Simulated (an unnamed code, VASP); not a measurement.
## CaO: VASP beside the unnamed code

POSCAR

```
CaO
1.0
    3.9808379968      0.0000000000      0.0000000000
   -1.9904189984      3.4475068336      0.0000000000
    0.0000000000      0.0000000000      4.7465918465
Ca O
2 2
Direct
    0.3333333333      0.6666666667     -0.0625000000
    0.6666666667      0.3333333333      0.4375000000
    0.3333333333      0.6666666667      0.4375000000
    0.6666666667      0.3333333333      0.9375000000
```

The input INCAR.step1:

```
PREC = Accurate
ENCUT = 520
EDIFF = 1E-5
ISMEAR = 0
SIGMA = 0.01
LREAL = False
LASPH = True
NELM = 80
ALGO = Normal
ISIF = 2
LWAVE = True
LCHARG = False
NBANDS = 24
GGA = PE
KPAR = 4
```

File INCAR.step2:

```
PREC = Accurate
ENCUT = 520
EDIFF = 1E-7
ISMEAR = 0
SIGMA = 0.01
LREAL = False
LASPH = True
NELM = 80
ALGO = Normal
ISIF = 2
LWAVE = False
LCHARG = False
GGA = PE
LHFCALC = True
HFSCREEN = 0.2079
PRECFOCK = Normal
NBANDS = 24
ISTART = 1
KPAR = 4
```

File KPOINTS:

```
regular mesh
0
Gamma
  6 6 4
```

Input for the unnamed code:

```yaml
crystal:
  lattice:
    - [3.9808379968, 0.0, 0.0]
    - [-1.9904189984, 3.4475068336, 0.0]
    - [0.0, 0.0, 4.7465918465]
  atoms:
    - { symbol: Ca, position: [0.3333333333, 0.6666666667, -0.0625] }
    - { symbol: Ca, position: [0.6666666667, 0.3333333333, 0.4375] }
    - { symbol: O, position: [0.3333333333, 0.6666666667, 0.4375] }
    - { symbol: O, position: [0.6666666667, 0.3333333333, 0.9375] }
kpoints:
  mp_grid: { grid: [6, 6, 4] }
  band_path:
    path:
      - [0.0, 0.0, 0.0]
      - [0.5, 0.0, 0.0]
      - [0.3333333333, 0.3333333333, 0.0]
      - [0.0, 0.0, 0.5]
      - [0.5, 0.0, 0.5]
      - [0.3333333333, 0.3333333333, 0.5]
    npoints: 1
hamiltonian:
  xc: hse06
scf:
  occupations: { method: fixed }
  n_extra_bands: 5
output:
  forces: true
  stress: true
  eigenvalues: true
```

Change from the starting cell: uniaxial_z strain -0.5%.

Alike in both runs: task single point; functional HSE06; k mesh 6 × 6 × 4; no spin polarisation.

|  | VASP | unnamed code |
| --- | --- | --- |
| version | VASP 6.6.1 | unnamed code |
| potentials or method | VASP PAW PBE potentials, release 64 (Ca_sv, O) | plane waves, PAW |
| plane-wave cutoff (eV) | 520 | 420 |
| occupations | gaussian, width 0.01 eV | fixed |
| valence electrons in the cell | 32 | 32 |

|  | VASP | unnamed code | unnamed code less VASP |
| --- | --- | --- | --- |
| gap on the k mesh at the Fermi level (eV) | 4.56 | 4.59 | +0.023 |
| pressure (GPa) | 1.3 | 0.7 | -0.65 |
| traceless stress, the component that is largest in VASP (GPa) | 0.50 | 0.45 | -0.053 |

The unnamed code's warnings: stress exchange threshold loose, stress scf threshold loose.

How long it took:

|  | VASP | unnamed code |
| --- | --- | --- |
| wall time | not given | 16 s |
| run on | 4 cores (one MPI rank each) | 4 threads |
| processor | AMD EPYC 9R45 (Zen 5) | Intel Xeon 6975P-C (Granite Rapids) |
| launch command | `mpirun -np 4 vasp_std > vasp.out` | `dft run input.yaml --threads 4 --pin off --max-ram 4608MiB --backend cpu --events-out ev --progress --plain --runs-dir out` |

Each run was timed once on a host shared with other jobs, which can slow it. A time includes anything else that the run computed. The unnamed code was a development build. These times show the scale of the cost.
